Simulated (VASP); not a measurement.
# Ta (Fd-3m) in VASP: a series of runs

Ta is run at these levels: PBEsol; tasks: single point.

Everything below comes from runs of VASP 6.6.1. Logs are shortened: lines on timing, memory, paths and dates and some standing lists are left out, and cuts for length are marked.

### Step 1. The cell of the first run

The structure is cubic, space group Fd-3m (No. 227). The conventional cell has a = 5.633 Å, b = 5.633 Å, c = 5.633 Å, α = 90.00°, β = 90.00°, γ = 90.00°. Within 3.2 Å of Ta (site symmetry -43m) lie 4 Ta at 2.44 Å.

This isn't the form of Ta at room conditions, which is bcc.

### Step 2. Single point, PBEsol

Input file INCAR:

```
SYSTEM = Ta
ALGO = Normal
EDIFF = 1E-6
ENCUT = 500
GGA = PS
GGA_COMPAT = .FALSE.
ISIF = 2
ISMEAR = -1
LASPH = .TRUE.
LCHARG = .FALSE.
LREAL = .FALSE.
LWAVE = .FALSE.
NBANDS = 18
NELM = 120
PREC = Accurate
SIGMA = 0.1
```

Input file KPOINTS:

```
k-points
0
G
  12 12 12
  0 0 0
```

Input file POSCAR:

```
Ta
1.0
    0.0000000000      2.8162715886      2.8162715886
    2.8162715886      0.0000000000      2.8162715886
    2.8162715886      2.8162715886      0.0000000000
Ta
2
Direct
    0.0000000000      0.0000000000      0.0000000000
    0.2500000000      0.2500000000      0.2500000000
```

Potentials or basis: VASP PAW PBE potentials, release 64 (Ta_pv).

Launch:

```console
$ cat potpaw_PBE.64/Ta_pv/POTCAR > POTCAR
$ mpirun -np 1 vasp_std > vasp.out
```

OUTCAR:

```text
SYSTEM = Ta
   EDIFF = 1E-6
   ENCUT = 500
   GGA = PS
   ISIF = 2
   ISMEAR = -1
   LASPH = .TRUE.
   LREAL = .FALSE.
   NELM = 120
   PREC = Accurate

 ion  position               nearest neighbor table
   1  0.000  0.000  0.000-   2 2.44   2 2.44   2 2.44   2 2.44
   2  0.250  0.250  0.250-   1 2.44   1 2.44   1 2.44   1 2.44

  LATTYP: Found a face centered cubic cell.
 ALAT       =     5.6325431772

  Lattice vectors:

 A1 = (   0.0000000000,   2.8162715886,   2.8162715886)
 A2 = (   2.8162715886,   0.0000000000,   2.8162715886)
 A3 = (   2.8162715886,   2.8162715886,   0.0000000000)

Analysis of symmetry for initial positions (statically):
=====================================================================
 Subroutine PRICEL returns:
 Original cell was already a primitive cell.

 Routine SETGRP: Setting up the symmetry group for a
 face centered cubic supercell.

 Subroutine GETGRP returns: Found 48 space group operations
 (whereof 24 operations were pure point group operations)
 out of a pool of 48 trial point group operations.

The static configuration has the point symmetry T_d .
 The point group associated with its full space group is O_h .

Analysis of symmetry for dynamics (positions and initial velocities):
=====================================================================
 Subroutine PRICEL returns:
 Original cell was already a primitive cell.

 Routine SETGRP: Setting up the symmetry group for a
 face centered cubic supercell.

 Subroutine GETGRP returns: Found 48 space group operations
 (whereof 24 operations were pure point group operations)
 out of a pool of 48 trial point group operations.

The dynamic configuration has the point symmetry T_d .
 The point group associated with its full space group is O_h .

 Subroutine INISYM returns: Found 48 space group operations
 (whereof 24 operations are pure point group operations),
 and found     1 'primitive' translations

----------------------------------------------------------------------------------------

                                     Primitive cell

  volume of cell :      44.6739

  direct lattice vectors                    reciprocal lattice vectors
     0.000000000  2.816271589  2.816271589    -0.177539695  0.177539695  0.177539695
     2.816271589  0.000000000  2.816271589     0.177539695 -0.177539695  0.177539695
     2.816271589  2.816271589  0.000000000     0.177539695  0.177539695 -0.177539695

  length of vectors
     3.982809476  3.982809476  3.982809476     0.307507773  0.307507773  0.307507773

  position of ions in fractional coordinates (direct lattice)
     0.000000000  0.000000000  0.000000000
     0.250000000  0.250000000  0.250000000

  ion indices of the primitive-cell ions
   primitive index   ion index
                 1           1
                 2           2

----------------------------------------------------------------------------------------

 KPOINTS: k-points

Automatic generation of k-mesh.
 Grid dimensions read from file:
 generate k-points for:   12   12   12

 Generating k-lattice:

  Cartesian coordinates                     Fractional coordinates (reciprocal lattice)
    -0.014794975  0.014794975  0.014794975     0.083333333  0.000000000  0.000000000
     0.014794975 -0.014794975  0.014794975     0.000000000  0.083333333  0.000000000
     0.014794975  0.014794975 -0.014794975     0.000000000  0.000000000  0.083333333

  Length of vectors
     0.025625648  0.025625648  0.025625648

  Shift w.r.t. Gamma in fractional coordinates (k-lattice)
     0.000000000  0.000000000  0.000000000

 Subroutine IBZKPT returns following result:
 ===========================================

 Found     72 irreducible k-points:

 Following reciprocal coordinates:
            Coordinates               Weight
  0.000000  0.000000  0.000000      1.000000
  0.083333  0.000000  0.000000      8.000000
  0.166667  0.000000  0.000000      8.000000
  0.250000  0.000000  0.000000      8.000000
  0.333333  0.000000  0.000000      8.000000
  0.416667  0.000000  0.000000      8.000000
[... 16 lines left out ...]
  0.500000  0.166667  0.000000     24.000000
 -0.416667  0.166667  0.000000     24.000000
 [... further k-points ...]
   k-points           NKPTS =     72   k-points in BZ     NKDIM =     72   number of bands    NBANDS=     18
   number of dos      NEDOS =    301   number of ions     NIONS =      2
   total plane-waves  NPLWV =  27000
   dimension x,y,z NGX =    30 NGY =   30 NGZ =   30
   dimension x,y,z NGXF=    60 NGYF=   60 NGZF=   60
   ions per type =               2
   NGX,Y,Z   is equivalent  to a cutoff of  12.52, 12.52, 12.52 a.u.
   NGXF,Y,Z  is equivalent  to a cutoff of  25.04, 25.04, 25.04 a.u.
 SYSTEM =  Ta
   PREC   = accura    normal or accurate (medium, high low for compatibility)
   ISTART =      0    job   : 0-new  1-cont  2-samecut
   ICHARG =      2    charge: 1-file 2-atom 10-const
   ISPIN  =      1    spin polarized calculation?
   LNONCOLLINEAR =      F non collinear calculations
   LSORBIT =      F    spin-orbit coupling
   LASPH  =      T    aspherical Exc in radial PAW
   ENCUT  =  500.0 eV  36.75 Ry    6.06 a.u.   7.26  7.26  7.26*2*pi/ulx,y,z
   NELM   =    120;   NELMIN=  2; NELMDL= -5     # of ELM steps
   EDIFF  = 0.1E-05   stopping-criterion for ELM
   LREAL  =      F    real-space projection
   EDIFFG = 0.1E-04   stopping-criterion for IOM
   NSW    =      0    number of steps for IOM
   IBRION =     -1    ionic relax: 0-MD 1-quasi-New 2-CG
   NFREE  =      0    steps in history (QN), initial steepest desc. (CG)
   ISIF   =      2    stress and relaxation
   ISYM   =      2    0-nonsym 1-usesym 2-fastsym
   POTIM  = 0.5000    time-step for ionic-motion
   TEBEG  =    0.0;   TEEND  =   0.0 temperature during run
   PSTRESS=    0.0 pullay stress
   NELECT =      22.0000    total number of electrons
   NUPDOWN=      -1.0000    fix difference up-down
   EMIN   =  10.00;   EMAX   =-10.00  energy-range for DOS
   EFERMI =   0.00;   METHOD = LEGACY
   ISMEAR =    -1;   SIGMA  =   0.10  broadening in eV -4-tet -1-fermi 0-gaus
   EFERMI_NEDOS =   21; number of points for ismear=-14 and -15
   IALGO  =     38    algorithm
   IMIX   =      4    mixing-type and parameters
     AMIX     =   0.40;   BMIX     =  1.00
     AMIX_MAG =   1.60;   BMIX_MAG =  1.00
  volume/ion in A,a.u.               =      22.34       150.74
  Fermi-wavevector in a.u.,A,eV,Ry     =   1.292800  2.443037 22.739834  1.671331
  Thomas-Fermi vector in A             =   2.424485
   LORBIT       =      0    0 simple, 1 ext, 2 COOP (PROOUT), +10 PAW based schemes
   GGA     = PS    functional components
   LHFCALC =     F    Hartree Fock is set to
   AEXX    =    0.0000 exact exchange contribution
   IVDW    =     0    specifies the selected vdW correction
   LEPSILON=     F    determine dielectric tensor
   LRPA    =     F    only Hartree local field effects (RPA)
 non-spin polarized calculation
  energy-cutoff  :      500.00
  volume of cell :       44.67
 maximum number of plane-waves:      1158
 NGX is ok and might be reduce to    30

 number of electron      21.9999997 magnetization

 Free energy of the ion-electron system (eV)
  ---------------------------------------------------
  ext. energy  EPLUGINS =         0.00000000
  ---------------------------------------------------
  free energy    TOTEN  =       -18.57124052 eV

  energy without entropy =      -18.45999635  energy(sigma->0) =      -18.51561843

 E-fermi :   3.4252     XC(G=0): -11.2438

 val. band max:        3.4201966432   @ k =  -0.4167   0.2500   0.0833
 cond. band min:       3.4390911732   @ k =   0.5000   0.3333   0.0833
 fundamental gap:      0.0188945299
 Fermi energy:         3.4252280693

 k-point     1 :       0.0000    0.0000    0.0000
  band No.  band energies     occupation
      1     -30.8565      2.00000
      2     -30.8565      2.00000
      3     -30.8565      2.00000
      4     -29.3717      2.00000
      5     -29.3717      2.00000
      6     -29.3717      2.00000
[... 10 lines left out ...]
     17      10.8633      0.00000
     18      14.1984      0.00000

 k-point     2 :       0.0833    0.0000    0.0000
  band No.  band energies     occupation
      1     -30.8696      2.00000
      2     -30.8696      2.00000
      3     -30.8569      2.00000
      4     -29.3727      2.00000
      5     -29.3569      2.00000
      6     -29.3569      2.00000
[... 10 lines left out ...]
     17      10.8244      0.00000
     18      13.9872      0.00000

 k-point     3 :       0.1667    0.0000    0.0000
  band No.  band energies     occupation
      1     -30.9043      2.00000
      2     -30.9043      2.00000
      3     -30.8585      2.00000
      4     -29.3746      2.00000
      5     -29.3175      2.00000
      6     -29.3175      2.00000
[... 10 lines left out ...]
     17      10.7006      0.00000
     18      13.7718      0.00000

 k-point     4 :       0.2500    0.0000    0.0000
  band No.  band energies     occupation
      1     -30.9491      2.00000
      2     -30.9491      2.00000
      3     -30.8621      2.00000
      4     -29.3753      2.00000
      5     -29.2663      2.00000
      6     -29.2663      2.00000
[... 375 lines left out ...]
      4     -29.5904      2.00000
      5     -29.1249      2.00000
      6     -29.0878      2.00000
[... 10 lines left out ...]
     17      10.3794      0.00000
     18      10.8671      0.00000

 k-point    23 :       0.5000    0.1667    0.0000
  band No.  band energies     occupation
      1     -31.1559      2.00000
      2     -31.0786      2.00000
      3     -30.6478      2.00000
      4     -29.5987      2.00000
      5     -29.1167      2.00000
      6     -29.0486      2.00000
[... 10 lines left out ...]
     17       9.5899      0.00000
     18       9.7299      0.00000

 k-point    24 :      -0.4167    0.1667    0.0000
  band No.  band energies     occupation
      1     -31.1704      2.00000
      2     -31.0641      2.00000
      3     -30.6563      2.00000
      4     -29.5874      2.00000
      5     -29.1332      2.00000
      6     -29.0342      2.00000
[... 10 lines left out ...]
     17       9.6024      0.00000
     18       9.9928      0.00000

 [... further k-points ...]

------------------------ aborting loop because EDIFF is reached ----------------------------------------

  FORCE on cell =-STRESS in cart. coord.  units (eV):
  Direction    XX          YY          ZZ          XY          YZ          ZX
  --------------------------------------------------------------------------------------
  -------------------------------------------------------------------------------------
  Total        5.7441310      5.7441310      5.7441310      0.0000000      0.0000000      0.0000000
  in kB      206.0066869    206.0066869    206.0066869      0.0000000      0.0000000      0.0000000
  external PRESSURE =     206.0066869 kB  Pullay stress =       0.0000000 kB

 VOLUME and BASIS-vectors are now :
 -----------------------------------------------------------------------------
  energy-cutoff  :      500.00
  volume of cell :       44.67
      direct lattice vectors                 reciprocal lattice vectors
     0.000000000  2.816271589  2.816271589    -0.177539695  0.177539695  0.177539695
     2.816271589  0.000000000  2.816271589     0.177539695 -0.177539695  0.177539695
     2.816271589  2.816271589  0.000000000     0.177539695  0.177539695 -0.177539695

 POSITION                                       TOTAL-FORCE (eV/Angst)
 -----------------------------------------------------------------------------------
      0.00000      0.00000      0.00000         0.000000      0.000000      0.000000
      1.40814      1.40814      1.40814        -0.000000     -0.000000     -0.000000
 -----------------------------------------------------------------------------------
    total drift:                                0.000000     -0.000000      0.000000

  FREE ENERGIE OF THE ION-ELECTRON SYSTEM (eV)
  ---------------------------------------------------
  free  energy   TOTEN  =       -18.5712405198 eV

  energy  without entropy=      -18.4599963472  energy(sigma->0) =      -18.51561843
```

It took 66 s on 1 thread of Intel Xeon 8481C, shared host; peak memory 0.19 GiB.

Results:

* Free energy: -18.5712 eV
* Pressure: 20.6 GPa
* Band gap on the k mesh: zero (bands 11 and 12 overlap by 1.20 eV)

Levels at points of the mesh, in eV from the Fermi level:
```csv
k point,band 7,band 8,band 9,band 10,band 11,band 12,band 13,band 14,band 15,band 16
"(0.00, 0.00, 0.00)",-6.36,-1.75,-1.75,-0.39,-0.39,-0.39,2.45,2.45,2.45,7.44
"(0.50, 0.00, 0.00)",-3.26,-2.01,-1.56,-1.56,-0.67,-0.67,0.40,4.05,4.05,5.87
"(0.50, 0.50, 0.00)",-2.99,-2.99,-0.57,-0.57,-0.45,-0.45,1.85,1.85,5.39,5.39
```

Caveat: the cell stands under pressure; the PAW data sets were made with another functional, which shifts forces and pressure a little; spin-orbit coupling is left out, which moves the levels of the heavy elements.

### Step 3. Single point, PBEsol

This run uses another cell than the first one, of 18.33 Å³/atom.

Input file INCAR:

```
ALGO = Normal ; EDIFF = 1E-6
ENCUT = 500 ; GGA = PS
GGA_COMPAT = False ; ISIF = 2
ISMEAR = -1 ; LASPH = True
LCHARG = True ; LELF = True
LREAL = False ; LVHAR = True
LWAVE = False ; NBANDS = 18
NELM = 120 ; PREC = Accurate
SIGMA = 0.1
```

Input file KPOINTS:

```
k-points
0
Gamma
  12 12 12
```

Input file POSCAR:

```
Ta
1.0
    0.0000000000      2.6367765126      2.6367765126
    2.6367765126      0.0000000000      2.6367765126
    2.6367765126      2.6367765126      0.0000000000
Ta
2
Direct
    0.0000000000      0.0000000000      0.0000000000
    0.2500000000      0.2500000000      0.2500000000
```

Potentials or basis: VASP PAW PBE potentials, release 64 (Ta_pv).

Launch:

```console
$ cat potpaw_PBE.64/Ta_pv/POTCAR > POTCAR
$ mpirun -np 1 vasp_std > vasp.out
```

It took 26 s on 1 thread of Intel Xeon (Emerald Rapids), shared host; peak memory 0.18 GiB.

Results (log left out):

| Property | Result |
| --- | --- |
| Free energy | -16.6680 eV |
| Pressure | 61.7 GPa |
| Band gap on the k mesh | zero (bands 11 and 12 overlap by 1.84 eV) |

Levels at points of the mesh, in eV from the Fermi level:
```csv
k point,band 7,band 8,band 9,band 10,band 11,band 12,band 13,band 14,band 15,band 16
"(0.00, 0.00, 0.00)",-7.10,-2.71,-2.71,-0.57,-0.57,-0.57,2.91,2.91,2.91,8.97
"(0.50, 0.00, 0.00)",-3.34,-2.98,-2.42,-2.42,-1.18,-1.18,1.02,4.97,4.97,6.61
"(0.50, 0.50, 0.00)",-4.19,-4.19,-1.09,-1.09,0.35,0.35,1.69,1.69,6.56,6.56
```

Caveat: the cell stands under pressure; the PAW data sets were made with another functional, which shifts forces and pressure a little; spin-orbit coupling is left out, which moves the levels of the heavy elements.

The gap in the log of VASP goes by the Fermi energy; the results here count the filled bands.